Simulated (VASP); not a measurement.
# NaI (Fm-3m) in VASP: a series of runs

NaI is run at these levels: PBE; tasks: single point.

All numbers are computed with VASP 6.6.1; they aren't measurements. Logs are shortened: lines on timing, memory, paths and dates and some standing lists are left out, and cuts for length are marked.

### Step 1. The cell of the first run

Symmetry: Fm-3m, No. 225, cubic system. Conventional cell: a = 6.473 Å, b = 6.473 Å, c = 6.473 Å, α = 90.00°, β = 90.00°, γ = 90.00°. Within 4.3 Å of Na (site symmetry m-3m) lie 6 I at 3.24 Å. I (site symmetry m-3m) has 6 Na at 3.24 Å within 4.3 Å.

### Step 2. Single point, PBE

INCAR reads:

```
SYSTEM = NaI
PREC = Accurate ; ENCUT = 500
EDIFF = 1E-6 ; ISMEAR = 0
SIGMA = 0.1 ; LREAL = .False.
LASPH = .True. ; NELM = 120
ALGO = Normal ; ISIF = 2
LWAVE = .False. ; LCHARG = .False.
GGA = PE ; NBANDS = 14
GGA_COMPAT = .False.
```

KPOINTS reads:

```
regular mesh
0
Gamma
  6 6 6
  0 0 0
```

POSCAR reads:

```
NaI
1.0
    0.0000000000      3.2364000000      3.2364000000
    3.2364000000      0.0000000000      3.2364000000
    3.2364000000      3.2364000000      0.0000000000
Na I
1 1
Direct
    0.0000000000      0.0000000000      0.0000000000
    0.5000000000      0.5000000000      0.5000000000
```

Potentials or basis: VASP PAW PBE potentials, release 64 (Na_pv, I).

The run is started by

```console
$ cat potpaw_PBE.64/Na_pv/POTCAR potpaw_PBE.64/I/POTCAR > POTCAR
$ mpirun -np 1 vasp_std > vasp.out
```

OUTCAR:

```text
SYSTEM = NaI
   PREC = Accurate
   ENCUT = 500
   EDIFF = 1E-6
   ISMEAR = 0
   LREAL = .False.
   LASPH = .True.
   NELM = 120
   ISIF = 2
   GGA = PE

 ion  position               nearest neighbor table
   1  0.000  0.000  0.000-
   2  0.500  0.500  0.500-

  LATTYP: Found a face centered cubic cell.
 ALAT       =     6.4728000000

  Lattice vectors:

 A1 = (   0.0000000000,   3.2364000000,   3.2364000000)
 A2 = (   3.2364000000,   0.0000000000,   3.2364000000)
 A3 = (   3.2364000000,   3.2364000000,   0.0000000000)

Analysis of symmetry for initial positions (statically):
=====================================================================
 Subroutine PRICEL returns:
 Original cell was already a primitive cell.

 Routine SETGRP: Setting up the symmetry group for a
 face centered cubic supercell.

 Subroutine GETGRP returns: Found 48 space group operations
 (whereof 48 operations were pure point group operations)
 out of a pool of 48 trial point group operations.

The static configuration has the point symmetry O_h .

Analysis of symmetry for dynamics (positions and initial velocities):
=====================================================================
 Subroutine PRICEL returns:
 Original cell was already a primitive cell.

 Routine SETGRP: Setting up the symmetry group for a
 face centered cubic supercell.

 Subroutine GETGRP returns: Found 48 space group operations
 (whereof 48 operations were pure point group operations)
 out of a pool of 48 trial point group operations.

The dynamic configuration has the point symmetry O_h .

 Subroutine INISYM returns: Found 48 space group operations
 (whereof 48 operations are pure point group operations),
 and found     1 'primitive' translations

----------------------------------------------------------------------------------------

                                     Primitive cell

  volume of cell :      67.7980

  direct lattice vectors                    reciprocal lattice vectors
     0.000000000  3.236400000  3.236400000    -0.154492646  0.154492646  0.154492646
     3.236400000  0.000000000  3.236400000     0.154492646 -0.154492646  0.154492646
     3.236400000  3.236400000  0.000000000     0.154492646  0.154492646 -0.154492646

  length of vectors
     4.576960773  4.576960773  4.576960773     0.267589113  0.267589113  0.267589113

  position of ions in fractional coordinates (direct lattice)
     0.000000000  0.000000000  0.000000000
     0.500000000  0.500000000  0.500000000

  ion indices of the primitive-cell ions
   primitive index   ion index
                 1           1
                 2           2

----------------------------------------------------------------------------------------

 KPOINTS: regular mesh

Automatic generation of k-mesh.
 Grid dimensions read from file:
 generate k-points for:    6    6    6

 Generating k-lattice:

  Cartesian coordinates                     Fractional coordinates (reciprocal lattice)
    -0.025748774  0.025748774  0.025748774     0.166666667  0.000000000  0.000000000
     0.025748774 -0.025748774  0.025748774     0.000000000  0.166666667  0.000000000
     0.025748774  0.025748774 -0.025748774     0.000000000  0.000000000  0.166666667

  Length of vectors
     0.044598185  0.044598185  0.044598185

  Shift w.r.t. Gamma in fractional coordinates (k-lattice)
     0.000000000  0.000000000  0.000000000

 Subroutine IBZKPT returns following result:
 ===========================================

 Found     16 irreducible k-points:

 Following reciprocal coordinates:
            Coordinates               Weight
  0.000000  0.000000  0.000000      1.000000
  0.166667  0.000000  0.000000      8.000000
  0.333333  0.000000  0.000000      8.000000
  0.500000  0.000000  0.000000      4.000000
  0.166667  0.166667  0.000000      6.000000
  0.333333  0.166667  0.000000     24.000000
[... 8 lines left out ...]
 -0.333333  0.333333  0.166667     24.000000
 -0.333333  0.500000  0.166667     12.000000
   k-points           NKPTS =     16   k-points in BZ     NKDIM =     16   number of bands    NBANDS=     14
   number of dos      NEDOS =    301   number of ions     NIONS =      2
   total plane-waves  NPLWV =  46656
   dimension x,y,z NGX =    36 NGY =   36 NGZ =   36
   dimension x,y,z NGXF=    72 NGYF=   72 NGZF=   72
   ions per type =               1   1
   NGX,Y,Z   is equivalent  to a cutoff of  13.08, 13.08, 13.08 a.u.
   NGXF,Y,Z  is equivalent  to a cutoff of  26.15, 26.15, 26.15 a.u.
 SYSTEM =  NaI
   PREC   = accura    normal or accurate (medium, high low for compatibility)
   ISTART =      0    job   : 0-new  1-cont  2-samecut
   ICHARG =      2    charge: 1-file 2-atom 10-const
   ISPIN  =      1    spin polarized calculation?
   LNONCOLLINEAR =      F non collinear calculations
   LSORBIT =      F    spin-orbit coupling
   LASPH  =      T    aspherical Exc in radial PAW
   ENCUT  =  500.0 eV  36.75 Ry    6.06 a.u.   8.34  8.34  8.34*2*pi/ulx,y,z
   NELM   =    120;   NELMIN=  2; NELMDL= -5     # of ELM steps
   EDIFF  = 0.1E-05   stopping-criterion for ELM
   LREAL  =      F    real-space projection
   EDIFFG = 0.1E-04   stopping-criterion for IOM
   NSW    =      0    number of steps for IOM
   IBRION =     -1    ionic relax: 0-MD 1-quasi-New 2-CG
   NFREE  =      0    steps in history (QN), initial steepest desc. (CG)
   ISIF   =      2    stress and relaxation
   ISYM   =      2    0-nonsym 1-usesym 2-fastsym
   POTIM  = 0.5000    time-step for ionic-motion
   TEBEG  =    0.0;   TEEND  =   0.0 temperature during run
   PSTRESS=    0.0 pullay stress
   NELECT =      14.0000    total number of electrons
   NUPDOWN=      -1.0000    fix difference up-down
   EMIN   =  10.00;   EMAX   =-10.00  energy-range for DOS
   EFERMI =   0.00;   METHOD = LEGACY
   ISMEAR =     0;   SIGMA  =   0.10  broadening in eV -4-tet -1-fermi 0-gaus
   EFERMI_NEDOS =   21; number of points for ismear=-14 and -15
   IALGO  =     38    algorithm
   IMIX   =      4    mixing-type and parameters
     AMIX     =   0.40;   BMIX     =  1.00
     AMIX_MAG =   1.60;   BMIX_MAG =  1.00
  volume/ion in A,a.u.               =      33.90       228.76
  Fermi-wavevector in a.u.,A,eV,Ry     =   0.967636  1.828567 12.739397  0.936319
  Thomas-Fermi vector in A             =   2.097538
   LORBIT       =      0    0 simple, 1 ext, 2 COOP (PROOUT), +10 PAW based schemes
   GGA     = PE    functional components
   LHFCALC =     F    Hartree Fock is set to
   AEXX    =    0.0000 exact exchange contribution
   IVDW    =     0    specifies the selected vdW correction
   LEPSILON=     F    determine dielectric tensor
   LRPA    =     F    only Hartree local field effects (RPA)
 non-spin polarized calculation
 Gauss-broadening in eV      SIGMA  =   0.10
  energy-cutoff  :      500.00
  volume of cell :       67.80
 maximum number of plane-waves:      1759
 NGX is ok and might be reduce to    36

 number of electron      13.9999993 magnetization

 Free energy of the ion-electron system (eV)
  ---------------------------------------------------
  ext. energy  EPLUGINS =         0.00000000
  ---------------------------------------------------
  free energy    TOTEN  =        -5.38488147 eV

  energy without entropy =       -5.38488147  energy(sigma->0) =       -5.38488147

 E-fermi :   1.2630     XC(G=0):  -7.7049

 val. band max:        0.8065394705   @ k =   0.0000   0.0000   0.0000
 cond. band min:       4.4469058816   @ k =   0.0000   0.0000   0.0000
 fundamental gap:      3.6403664111
 Fermi energy:         1.2629695927

 k-point     1 :       0.0000    0.0000    0.0000
  band No.  band energies     occupation
      1     -21.6330      2.00000
      2     -21.6330      2.00000
      3     -21.6330      2.00000
      4     -10.2110      2.00000
      5       0.8065      2.00000
      6       0.8065      2.00000
      7       0.8065      2.00000
      8       4.4469      0.00000
      9       8.7362      0.00000
     10       8.7362      0.00000
     11       8.7362      0.00000
     12      10.5544      0.00000
     13      10.5544      0.00000
     14      11.2414      0.00000

 k-point     2 :       0.1667    0.0000    0.0000
  band No.  band energies     occupation
      1     -21.6344      2.00000
      2     -21.6331      2.00000
      3     -21.6331      2.00000
      4     -10.1371      2.00000
      5       0.0735      2.00000
      6       0.7314      2.00000
      7       0.7314      2.00000
      8       5.2581      0.00000
      9       8.2537      0.00000
     10       8.9252      0.00000
     11       8.9252      0.00000
     12      10.0463      0.00000
     13      10.0463      0.00000
     14      11.6150      0.00000

 k-point     3 :       0.3333    0.0000    0.0000
  band No.  band energies     occupation
      1     -21.6370      2.00000
      2     -21.6333      2.00000
      3     -21.6333      2.00000
      4      -9.9804      2.00000
      5      -0.9551      2.00000
      6       0.5911      2.00000
      7       0.5911      2.00000
      8       5.9086      0.00000
      9       8.5066      0.00000
     10       8.5066      0.00000
     11       8.8003      0.00000
     12      10.9479      0.00000
     13      11.0868      0.00000
     14      11.0868      0.00000
[... 188 lines left out ...]
 k-point    15 :      -0.3333    0.3333    0.1667
  band No.  band energies     occupation
      1     -21.6368      2.00000
      2     -21.6352      2.00000
      3     -21.6342      2.00000
      4      -9.8335      2.00000
      5      -0.9100      2.00000
      6      -0.3635      2.00000
      7       0.1612      2.00000
      8       6.8241      0.00000
      9       7.4506      0.00000
     10       8.6782      0.00000
     11       9.3095      0.00000
     12      11.2374      0.00000
     13      12.5633      0.00000
     14      13.7320      0.00000

 k-point    16 :      -0.3333    0.5000    0.1667
  band No.  band energies     occupation
      1     -21.6364      2.00000
      2     -21.6353      2.00000
      3     -21.6348      2.00000
      4      -9.8138      2.00000
      5      -0.8611      2.00000
      6      -0.2969      2.00000
      7      -0.0805      2.00000
      8       6.1614      0.00000
      9       7.3059      0.00000
     10       9.3703      0.00000
     11       9.4297      0.00000
     12      12.4159      0.00000
     13      13.2605      0.00000
     14      13.4338      0.00000

------------------------ aborting loop because EDIFF is reached ----------------------------------------

  FORCE on cell =-STRESS in cart. coord.  units (eV):
  Direction    XX          YY          ZZ          XY          YZ          ZX
  --------------------------------------------------------------------------------------
  -------------------------------------------------------------------------------------
  Total        0.1843169      0.1843169      0.1843169     -0.0000000      0.0000000      0.0000000
  in kB        4.3557130      4.3557130      4.3557130     -0.0000000      0.0000000      0.0000000
  external PRESSURE =       4.3557130 kB  Pullay stress =       0.0000000 kB

 VOLUME and BASIS-vectors are now :
 -----------------------------------------------------------------------------
  energy-cutoff  :      500.00
  volume of cell :       67.80
      direct lattice vectors                 reciprocal lattice vectors
     0.000000000  3.236400000  3.236400000    -0.154492646  0.154492646  0.154492646
     3.236400000  0.000000000  3.236400000     0.154492646 -0.154492646  0.154492646
     3.236400000  3.236400000  0.000000000     0.154492646  0.154492646 -0.154492646

 POSITION                                       TOTAL-FORCE (eV/Angst)
 -----------------------------------------------------------------------------------
      0.00000      0.00000      0.00000        -0.000000      0.000000     -0.000000
      3.23640      3.23640      3.23640         0.000000     -0.000000      0.000000
 -----------------------------------------------------------------------------------
    total drift:                                0.000000      0.000000      0.000000

  FREE ENERGIE OF THE ION-ELECTRON SYSTEM (eV)
  ---------------------------------------------------
  free  energy   TOTEN  =        -5.3848814741 eV

  energy  without entropy=       -5.3848814741  energy(sigma->0) =       -5.38488147
```

Run time: 18 s. Hardware: 1 thread of Intel Xeon 8481C, shared host; peak memory 0.2 GiB.

What came out:

```yaml
Free_energy: -5.3849 eV
Pressure: 0.4 GPa
Band_gap_on_the_k_mesh: 3.64 eV
```

Levels at points of the mesh, in eV from the valence-band top:
| k point | band 3 | band 4 | band 5 | band 6 | band 7 | band 8 | band 9 | band 10 | band 11 | band 12 |
| --- | --- | --- | --- | --- | --- | --- | --- | --- | --- | --- |
| (0.00, 0.00, 0.00) | -22.44 | -11.02 | 0.00 | 0.00 | 0.00 | 3.64 | 7.93 | 7.93 | 7.93 | 9.75 |
| (0.50, 0.00, 0.00) | -22.44 | -10.70 | -2.18 | -0.28 | -0.28 | 5.09 | 7.44 | 7.44 | 8.73 | 10.31 |
| (0.50, 0.50, 0.00) | -22.44 | -10.63 | -1.90 | -0.74 | -0.74 | 4.49 | 5.55 | 9.87 | 11.30 | 11.30 |

Caveat: spin-orbit coupling is left out, which moves the levels of the heavy elements. Expect the measured gap to be larger: semilocal functionals such as PBE lack the derivative discontinuity.

[end of part 1 of 2]
